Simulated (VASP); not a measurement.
Write the native input for VASP 6.6.1 that does the following.

* Task: single point
* Functional: PBE
* Potentials or basis: VASP PAW PBE potentials, release 64 (Ge_d, Se)
* Cutoff: 500 eV
* k mesh: 4 × 11 × 10
* Occupations: fermi-dirac, width 0.02 eV
* Spin: no spin polarisation
* Dipole correction: no
* Further INCAR settings: ALGO = Normal; EDIFF = 1e-06; NBANDS = 50

The structure of GeSe lies in POSCAR:

```
GeSe
1.0
   11.0322107386      0.0000000000      0.0000000000
    0.0000000000      3.9255093663      0.0000000000
    0.0000000000      0.0000000000      4.4862964187
Ge Se
4 4
Direct
    0.1244212372      0.2500000000      0.1174058227
    0.8755787628      0.7500000000      0.8825941773
    0.3755787628      0.7500000000      0.6174058227
    0.6244212372      0.2500000000      0.3825941773
    0.8533256461      0.2500000000      0.5017816069
    0.1466743539      0.7500000000      0.4982183931
    0.6466743539      0.7500000000      0.0017816069
    0.3533256461      0.2500000000     -0.0017816069
```

These files were run (other wordings do the same):

INCAR

```
  PREC = Accurate
  ENCUT = 500
  EDIFF = 1E-6
  ISMEAR = -1
  SIGMA = 0.02
  LREAL = F
  LASPH = T
  NELM = 120
  ALGO = Normal
  ISIF = 2
  LWAVE = F
  LCHARG = F
  GGA = PE
  NBANDS = 50
  GGA_COMPAT = F
```

KPOINTS

```
Automatic mesh
0
Gamma
  4 11 10
```

Potentials or basis: VASP PAW PBE potentials, release 64 (Ge_d, Se).

Run with:

```sh
$ cat potpaw_PBE.64/Ge_d/POTCAR potpaw_PBE.64/Se/POTCAR > POTCAR
$ mpirun -np 1 vasp_std > vasp.out
```

Results of the run:

```json
{
  "Pressure": "0.0 GPa",
  "Largest force": "0.021 eV/Å",
  "Band gap on the k mesh": "0.96 eV (least direct gap 1.01 eV)"
}
```

Wall time 17 min on 1 thread of Oxide Virtual Turin-like Processor (shared host), peak memory 0.75 GiB.
